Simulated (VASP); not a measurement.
# AgB2 (P6/mmm) in VASP: single point with PBE

Aim: the single point of AgB2 with PBE.

Program: VASP 6.6.1. These are calculated values, not measurements. Logs are shortened: lines on timing, memory, paths and dates and some standing lists are left out, and cuts for length are marked.

### Step 1. The cell of the first run

Symmetry: P6/mmm, No. 191, hexagonal system. Conventional cell: a = 3.000 Å, b = 3.000 Å, c = 3.240 Å, α = 90.00°, β = 90.00°, γ = 120.00°. Within 3.1 Å of Ag (site symmetry 6/mmm) lie 12 B at 2.37 Å and 6 Ag at 3.00 Å. Within 2.4 Å of B (site symmetry -6m2) lie 3 B at 1.73 Å and 6 Ag at 2.37 Å.

### Step 2. Single point, PBE

INCAR

```
PREC = Accurate
ENCUT = 500
EDIFF = 1E-6
ISMEAR = 0
SIGMA = 0.05
LREAL = False
LASPH = True
NELM = 120
ALGO = Normal
ISIF = 2
LWAVE = False
LCHARG = False
GGA = PE
NBANDS = 16
GGA_COMPAT = False
```

KPOINTS

```
regular mesh
0
Gamma
  18 18 12
```

POSCAR

```
AgB2
1.0
    3.0000000000      0.0000000000      0.0000000000
   -1.5000000000      2.5980762100      0.0000000000
    0.0000000000      0.0000000000      3.2400000000
Ag B
1 2
Direct
    0.0000000000      0.0000000000      0.0000000000
    0.3333333300      0.6666666700      0.5000000000
    0.6666666700      0.3333333300      0.5000000000
```

Potentials or basis: VASP PAW PBE potentials, release 64 (Ag, B).

Command:

```console
cat potpaw_PBE.64/Ag/POTCAR potpaw_PBE.64/B/POTCAR > POTCAR
mpirun -np 1 vasp_std > vasp.out
```

OUTCAR:

```text
PREC = Accurate
   ENCUT = 500
   EDIFF = 1E-6
   ISMEAR = 0
   LREAL = False
   LASPH = True
   NELM = 120
   ISIF = 2
   GGA = PE

 ion  position               nearest neighbor table
   1  0.000  0.000  0.000-   2 2.37   3 2.37   2 2.37   3 2.37   2 2.37   2 2.37   3 2.37   3 2.37
                             3 2.37   3 2.37   2 2.37   2 2.37
   2  0.333  0.667  0.500-   3 1.73   3 1.73   3 1.73   1 2.37   1 2.37   1 2.37   1 2.37   1 2.37
                             1 2.37
   3  0.667  0.333  0.500-   2 1.73   2 1.73   2 1.73   1 2.37   1 2.37   1 2.37   1 2.37   1 2.37
                             1 2.37

  LATTYP: Found a hexagonal cell.
 ALAT       =     3.0000000000
 C/A-ratio  =     1.0800000000

  Lattice vectors:

 A1 = (   3.0000000000,   0.0000000000,   0.0000000000)
 A2 = (  -1.5000000000,   2.5980762100,   0.0000000000)
 A3 = (   0.0000000000,   0.0000000000,   3.2400000000)

Analysis of symmetry for initial positions (statically):
=====================================================================
 Subroutine PRICEL returns:
 Original cell was already a primitive cell.

 Routine SETGRP: Setting up the symmetry group for a
 hexagonal supercell.

 Subroutine GETGRP returns: Found 24 space group operations
 (whereof 24 operations were pure point group operations)
 out of a pool of 24 trial point group operations.

The static configuration has the point symmetry D_6h.

Analysis of symmetry for dynamics (positions and initial velocities):
=====================================================================
 Subroutine PRICEL returns:
 Original cell was already a primitive cell.

 Routine SETGRP: Setting up the symmetry group for a
 hexagonal supercell.

 Subroutine GETGRP returns: Found 24 space group operations
 (whereof 24 operations were pure point group operations)
 out of a pool of 24 trial point group operations.

The dynamic configuration has the point symmetry D_6h.

 Subroutine INISYM returns: Found 24 space group operations
 (whereof 24 operations are pure point group operations),
 and found     1 'primitive' translations

----------------------------------------------------------------------------------------

                                     Primitive cell

  volume of cell :      25.2533

  direct lattice vectors                    reciprocal lattice vectors
     3.000000000  0.000000000  0.000000000     0.333333333  0.192450090  0.000000000
    -1.500000000  2.598076210  0.000000000     0.000000000  0.384900180  0.000000000
     0.000000000  0.000000000  3.240000000     0.000000000  0.000000000  0.308641975

  length of vectors
     3.000000000  2.999999999  3.240000000     0.384900180  0.384900180  0.308641975

  position of ions in fractional coordinates (direct lattice)
     0.000000000  0.000000000  0.000000000
     0.333333330  0.666666670  0.500000000
     0.666666670  0.333333330  0.500000000

  ion indices of the primitive-cell ions
   primitive index   ion index
                 1           1
                 2           2
                 3           3

----------------------------------------------------------------------------------------

 KPOINTS: regular mesh

Automatic generation of k-mesh.
 Grid dimensions read from file:
 generate k-points for:   18   18   12

 Generating k-lattice:

  Cartesian coordinates                     Fractional coordinates (reciprocal lattice)
     0.018518519  0.010691672  0.000000000     0.055555556  0.000000000  0.000000000
     0.000000000  0.021383343  0.000000000     0.000000000  0.055555556  0.000000000
     0.000000000  0.000000000  0.025720165     0.000000000  0.000000000  0.083333333

  Length of vectors
     0.021383343  0.021383343  0.025720165

  Shift w.r.t. Gamma in fractional coordinates (k-lattice)
     0.000000000  0.000000000  0.000000000

 Subroutine IBZKPT returns following result:
 ===========================================

 Found    259 irreducible k-points:

 Following reciprocal coordinates:
            Coordinates               Weight
  0.000000  0.000000  0.000000      1.000000
  0.055556 -0.000000  0.000000      6.000000
  0.111111 -0.000000  0.000000      6.000000
  0.166667  0.000000  0.000000      6.000000
  0.222222  0.000000  0.000000      6.000000
  0.277778  0.000000  0.000000      6.000000
[... 16 lines left out ...]
  0.333333  0.111111  0.000000     12.000000
  0.388889  0.111111  0.000000     12.000000
 [... further k-points ...]
   k-points           NKPTS =    259   k-points in BZ     NKDIM =    259   number of bands    NBANDS=     16
   number of dos      NEDOS =    301   number of ions     NIONS =      3
   total plane-waves  NPLWV =  13824
   dimension x,y,z NGX =    24 NGY =   24 NGZ =   24
   dimension x,y,z NGXF=    48 NGYF=   48 NGZF=   48
   ions per type =               1   2
   NGX,Y,Z   is equivalent  to a cutoff of  13.30, 13.30, 12.31 a.u.
   NGXF,Y,Z  is equivalent  to a cutoff of  26.60, 26.60, 24.63 a.u.
 SYSTEM =  unknown system
   PREC   = accura    normal or accurate (medium, high low for compatibility)
   ISTART =      0    job   : 0-new  1-cont  2-samecut
   ICHARG =      2    charge: 1-file 2-atom 10-const
   ISPIN  =      1    spin polarized calculation?
   LNONCOLLINEAR =      F non collinear calculations
   LSORBIT =      F    spin-orbit coupling
   LASPH  =      T    aspherical Exc in radial PAW
   ENCUT  =  500.0 eV  36.75 Ry    6.06 a.u.   5.47  5.47  5.91*2*pi/ulx,y,z
   NELM   =    120;   NELMIN=  2; NELMDL= -5     # of ELM steps
   EDIFF  = 0.1E-05   stopping-criterion for ELM
   LREAL  =      F    real-space projection
   EDIFFG = 0.1E-04   stopping-criterion for IOM
   NSW    =      0    number of steps for IOM
   IBRION =     -1    ionic relax: 0-MD 1-quasi-New 2-CG
   NFREE  =      0    steps in history (QN), initial steepest desc. (CG)
   ISIF   =      2    stress and relaxation
   ISYM   =      2    0-nonsym 1-usesym 2-fastsym
   POTIM  = 0.5000    time-step for ionic-motion
   TEBEG  =    0.0;   TEEND  =   0.0 temperature during run
   PSTRESS=    0.0 pullay stress
   NELECT =      17.0000    total number of electrons
   NUPDOWN=      -1.0000    fix difference up-down
   EMIN   =  10.00;   EMAX   =-10.00  energy-range for DOS
   EFERMI =   0.00;   METHOD = LEGACY
   ISMEAR =     0;   SIGMA  =   0.05  broadening in eV -4-tet -1-fermi 0-gaus
   EFERMI_NEDOS =   21; number of points for ismear=-14 and -15
   IALGO  =     38    algorithm
   IMIX   =      4    mixing-type and parameters
     AMIX     =   0.40;   BMIX     =  1.00
     AMIX_MAG =   1.60;   BMIX_MAG =  1.00
  volume/ion in A,a.u.               =       8.42        56.81
  Fermi-wavevector in a.u.,A,eV,Ry     =   1.434779  2.711340 28.008838  2.058592
  Thomas-Fermi vector in A             =   2.554150
   LORBIT       =      0    0 simple, 1 ext, 2 COOP (PROOUT), +10 PAW based schemes
   GGA     = PE    functional components
   LHFCALC =     F    Hartree Fock is set to
   AEXX    =    0.0000 exact exchange contribution
   IVDW    =     0    specifies the selected vdW correction
   LEPSILON=     F    determine dielectric tensor
   LRPA    =     F    only Hartree local field effects (RPA)
 non-spin polarized calculation
 Gauss-broadening in eV      SIGMA  =   0.05
  energy-cutoff  :      500.00
  volume of cell :       25.25
 maximum number of plane-waves:       666
 NGX is ok and might be reduce to    24

 number of electron      16.9999992 magnetization

 Free energy of the ion-electron system (eV)
  ---------------------------------------------------
  ext. energy  EPLUGINS =         0.00000000
  ---------------------------------------------------
  free energy    TOTEN  =       -13.25243759 eV

  energy without entropy =      -13.24945492  energy(sigma->0) =      -13.25094625

 E-fermi :  10.7195     XC(G=0): -13.3004

 val. band max:       10.7179122336   @ k =   0.1667   0.0556   0.4167
 cond. band min:      10.7195388351   @ k =   0.1667   0.0000   0.4167
 fundamental gap:      0.0016266016
 Fermi energy:        10.7195360664

 k-point     1 :       0.0000    0.0000    0.0000
  band No.  band energies     occupation
      1      -3.6652      2.00000
      2       3.5766      2.00000
      3       4.0931      2.00000
      4       4.0931      2.00000
      5       5.6536      2.00000
      6       5.6536      2.00000
[... 8 lines left out ...]
     15      27.5493      0.00000
     16      29.7270      0.00000

 k-point     2 :       0.0556   -0.0000    0.0000
  band No.  band energies     occupation
      1      -3.6050      2.00000
      2       3.6043      2.00000
      3       4.0412      2.00000
      4       4.1334      2.00000
      5       5.4604      2.00000
      6       5.6443      2.00000
[... 8 lines left out ...]
     15      27.6839      0.00000
     16      29.7780      0.00000

 k-point     3 :       0.1111   -0.0000    0.0000
  band No.  band energies     occupation
      1      -3.4258      2.00000
      2       3.6798      2.00000
      3       3.8927      2.00000
      4       4.2524      2.00000
      5       5.0652      2.00000
      6       5.6176      2.00000
[... 8 lines left out ...]
     15      28.0500      0.00000
     16      29.9250      0.00000

 k-point     4 :       0.1667    0.0000    0.0000
  band No.  band energies     occupation
      1      -3.1314      2.00000
      2       3.6495      2.00000
      3       3.7948      2.00000
      4       4.4446      2.00000
      5       4.6510      2.00000
      6       5.5771      2.00000
[... 8 lines left out ...]
     15      28.4637      0.00000
     16      30.1512      0.00000

 k-point     5 :       0.2222    0.0000    0.0000
  band No.  band energies     occupation
      1      -2.7284      2.00000
      2       3.3516      2.00000
      3       3.8858      2.00000
      4       4.2791      2.00000
      5       4.7010      2.00000
      6       5.5279      2.00000
[... 8 lines left out ...]
     15      28.3787      0.00000
     16      30.0090      0.00000

 k-point     6 :       0.2778    0.0000    0.0000
  band No.  band energies     occupation
      1      -2.2259      2.00000
      2       2.9853      2.00000
      3       3.9178      2.00000
      4       3.9688      2.00000
      5       5.0093      2.00000
      6       5.4761      2.00000
[... 8 lines left out ...]
     15      27.8538      0.00000
     16      28.7733      0.00000
[... 267 lines left out ...]
 k-point    21 :       0.2222    0.1111    0.0000
  band No.  band energies     occupation
      1      -2.0584      2.00000
      2       2.9414      2.00000
      3       3.9201      2.00000
      4       3.9500      2.00000
      5       5.0442      2.00000
      6       5.3569      2.00000
[... 8 lines left out ...]
     15      27.3577      0.00000
     16      27.4192      0.00000

 k-point    22 :       0.2778    0.1111    0.0000
  band No.  band energies     occupation
      1      -1.4728      2.00000
      2       2.5459      2.00000
      3       3.7553      2.00000
      4       3.8125      2.00000
      5       5.2727      2.00000
      6       5.3530      2.00000
[... 8 lines left out ...]
     15      26.3229      0.00000
     16      26.9588      0.00000

 k-point    23 :       0.3333    0.1111    0.0000
  band No.  band energies     occupation
      1      -0.8191      2.00000
      2       2.0479      2.00000
      3       3.6174      2.00000
      4       3.6339      2.00000
      5       5.2030      2.00000
      6       5.6850      2.00000
[... 8 lines left out ...]
     15      25.4569      0.00000
     16      26.5984      0.00000

 k-point    24 :       0.3889    0.1111    0.0000
  band No.  band energies     occupation
      1      -0.1338      2.00000
      2       1.4497      2.00000
      3       3.4847      2.00000
      4       3.5357      2.00000
      5       5.1569      2.00000
      6       6.0004      2.00000
[... 8 lines left out ...]
     15      25.4512      0.00000
     16      26.3317      0.00000

 [... further k-points ...]

------------------------ aborting loop because EDIFF is reached ----------------------------------------

  FORCE on cell =-STRESS in cart. coord.  units (eV):
  Direction    XX          YY          ZZ          XY          YZ          ZX
  --------------------------------------------------------------------------------------
  -------------------------------------------------------------------------------------
  Total        6.7494901      6.7494901     11.9913288      0.0000000      0.0000000      0.0000000
  in kB      428.2165003    428.2164998    760.7811459      0.0000000      0.0000000      0.0000000
  external PRESSURE =     539.0713820 kB  Pullay stress =       0.0000000 kB

 VOLUME and BASIS-vectors are now :
 -----------------------------------------------------------------------------
  energy-cutoff  :      500.00
  volume of cell :       25.25
      direct lattice vectors                 reciprocal lattice vectors
     3.000000000  0.000000000  0.000000000     0.333333333  0.192450090  0.000000000
    -1.500000000  2.598076210  0.000000000     0.000000000  0.384900180  0.000000000
     0.000000000  0.000000000  3.240000000     0.000000000  0.000000000  0.308641975

 POSITION                                       TOTAL-FORCE (eV/Angst)
 -----------------------------------------------------------------------------------
      0.00000      0.00000      0.00000         0.000000      0.000000      0.000000
     -0.00000      1.73205      1.62000         0.000000      0.000000      0.000000
      1.50000      0.86603      1.62000        -0.000000     -0.000000     -0.000000
 -----------------------------------------------------------------------------------
    total drift:                                0.000000     -0.000000     -0.000000

  FREE ENERGIE OF THE ION-ELECTRON SYSTEM (eV)
  ---------------------------------------------------
  free  energy   TOTEN  =       -13.2524375869 eV

  energy  without entropy=      -13.2494549214  energy(sigma->0) =      -13.25094625
```

Wall time 91 s (1 thread of Intel Xeon 8481C, shared host); peak memory 0.22 GiB.

Results:

```
Free energy            : -13.2524 eV
Pressure               : 53.9 GPa
Band gap on the k mesh : zero (an odd number of electrons rules out a gap without spin polarisation)
```

Stress tensor (GPa, compression positive):
```
42.82  0.00  0.00
 0.00 42.82  0.00
 0.00  0.00 76.08
```

Caveat: the stress differs along the axes, from 43 to 76 GPa; an odd number of electrons without spin polarisation forces a metal; a magnetic or distorted state may lie lower.
